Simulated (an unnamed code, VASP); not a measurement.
TiC: VASP beside the unnamed code

```
Ti C
1.0
     0.00000    2.20728    2.16400
     2.20728    0.00000    2.16400
     2.20728    2.20728    0.00000
Ti C
1 1
Direct
  0.00000 0.00000 0.00000
  0.50000 0.50000 0.50000
```

Change from the starting cell: equal xx and yy strain of +2 %, crystal datasets.

Alike in both runs: task electric field gradients; functional PBEsol; k mesh 14 × 14 × 14; occupations fermi-dirac, width 0.03 eV; no spin polarisation.

|  | VASP | unnamed code |
| --- | --- | --- |
| version | VASP 6.6.1 | unnamed code |
| potentials or method | VASP PAW PBE potentials, release 64 (Ti_sv, C), cutoff 520 eV | all-electron PAW with datasets made for the crystal, scalar-relativistic |

```tsv
	VASP	unnamed code	unnamed code less VASP
pressure (GPa)	-14.5	-14.9	-0.32
traceless stress, the component that is largest in VASP (GPa)	4.29	4.26	-0.033
size of Vzz on the site where it differs most (V/Å²)	15.3	16.2	+0.87
```

VASP's potentials were made for PBE, not for PBEsol. The unnamed code ran all-electron here, and VASP with PAW potentials.

Run times:

- unnamed code: 18 s of wall time on 1 thread of an Arm Neoverse V2, started by `dft run input.yaml --threads 1 --pin off --max-ram 3072MiB --backend cpu --events-out ev --progress --plain --runs-dir out`.

Each time is that of a single run on a shared host, so it is rough. A run may also have computed things that aren't shown. The unnamed code was a development build. These times show the scale of the cost.
